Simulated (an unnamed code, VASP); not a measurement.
# One calculation of LiH, two programs

```
Li H
1.0
     3.08758    0.00000    0.00000
    -1.54379    2.67392    0.00000
     0.00000    0.00000   24.60000
Li H
1 1
Direct
  0.33333 0.66667 0.33333
  0.66667 0.33333 0.33333
```

Alike in both runs: task single point; functional HF; k mesh 6 × 6 × 1; no spin polarisation.

```csv
,VASP,unnamed code
version,VASP 6.6.1,unnamed code
potentials or method,"VASP PAW PBE potentials, release 64 (Li_sv, H)","plane waves, PAW"
plane-wave cutoff (eV),650,420
occupations,"gaussian, width 0.01 eV",fixed
valence electrons in the cell,4,4
```

```csv
,VASP,unnamed code,unnamed code less VASP
gap on the k mesh at the Fermi level (eV),9.48,9.49,+0.016
```

VASP's potentials were made for PBE, not for HF. The unnamed code's warnings: stress exchange threshold loose, stress scf threshold loose.

Cost of the runs:

|  | VASP | unnamed code |
| --- | --- | --- |
| wall time | not given | 7.6 s |
| run on | 1 core | 2 threads |
| processor | Intel Xeon 8259CL | AMD EPYC 7R13 (Zen 3) |
| GPUs | none | 1 NVIDIA H100 GPU |
| launch command | `mpirun -np 1 vasp_std > vasp.out` | not recorded |

Each run was timed once on a shared host, so it is rough. A time includes anything else that the run computed. The unnamed code was a development build. These times show the scale of the cost.
